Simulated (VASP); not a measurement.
Input of a VASP 6.6.1 run:

File INCAR:

```
SYSTEM = CsRb3
PREC = Accurate ; ENCUT = 520
EDIFF = 1E-7 ; ISMEAR = 0
SIGMA = 0.1 ; LREAL = .FALSE.
LASPH = .TRUE. ; NELM = 100
ALGO = Normal ; ISIF = 2
LWAVE = .FALSE. ; LCHARG = .FALSE.
GGA = PS ; NBANDS = 26
```

KPOINTS

```
regular mesh
0
G
  1 1 1
  0 0 0
```

Contents of POSCAR:

```
CsRb3
1.0
   -3.6995215162      3.7091862497      7.3896802999
    3.7500383907     -3.7528428993      7.4366708304
    3.6755377152      3.7288590983     -7.4114640140
Cs Rb
1 3
Direct
    0.0015586098     -0.0030696767      0.0010115076
    0.7279560831      0.2574293680      0.4874621770
    0.2403814318      0.7625332408      0.5003945238
    0.5019913379      0.5004288661     -0.0004056070
```

Potentials or basis: VASP PAW PBE potentials, release 64 (Cs_sv, Rb_sv).

The run is started by

```bash
$ cat potpaw_PBE.64/Cs_sv/POTCAR potpaw_PBE.64/Rb_sv/POTCAR > POTCAR
$ mpirun -np 1 vasp_gam > vasp.out
```

Problem. Estimate the pressure.

Solution. -1.0 GPa.

Problem. Estimate the largest force.

Solution. 0.033 eV/Å.

Forces in eV/Å, atoms in the order of the input:
```
Cs   0.014 -0.023  0.009
Rb  -0.008  0.031  0.004
Rb  -0.015  0.005 -0.005
Rb   0.010 -0.013 -0.008
```

Caveat: the k points lie up to 0.94 Å⁻¹ apart; the PAW data sets were made with another functional, which shifts forces and pressure a little.

The PBEsol single point behind this (4 atoms in its input) took 36 s of wall time on one MPI rank of Intel Xeon Platinum 8488C (Sapphire Rapids). The host was shared, so the time is rough.
